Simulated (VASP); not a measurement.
The system is NbP.

```xyz
2
Lattice="0.0000 2.6353 2.6353 2.6353 0.0000 2.6353 2.6353 2.6353 0.0000" Properties=species:S:1:pos:R:3 pbc="T T T"
Nb    0.0000    0.0000    0.0000
P     2.6353    2.6353    2.6353
```

Base run:

| Property | Result |
| --- | --- |
| Program | VASP 6.6.1 |
| Functional | PBE |
| Potentials or basis | VASP PAW PBE potentials, release 64 (Nb_sv, P) |
| Cutoff | 500 eV |
| k mesh | 9 × 9 × 9 |
| Occupations | gaussian, width 0.0576 eV |
| Spin | collinear spin |
| Starting moments | [1.0, 0.0] μB |
| Hubbard terms | Nb d U = 2.65 eV |

Its results: pressure -13.0 GPa; net moment 0.41 μB per cell; site moments Nb +0.31; P -0.01 μB.

Q: The run is repeated on the same cell with these changes: k mesh from 9 × 9 × 9 to 6 × 6 × 6. What comes out?

A: Pressure -12.3 GPa; net moment 0.62 μB per cell; site moments Nb +0.50; P -0.04 μB.

Caveats: the cell stands under tension; the U is typed as a test and isn't derived for this compound; a moment this small can come from the mesh or the smearing (at least some runs).

Of two timed runs behind this (PBE+U single point; inputs of 2 atoms), the shorter needed 18 s of wall time and the longer 23 s, on one MPI rank of Intel Xeon 6975P-C (Granite Rapids). Launch command: `mpirun -np 1 vasp_std > vasp.out`. The hosts were shared with other jobs.
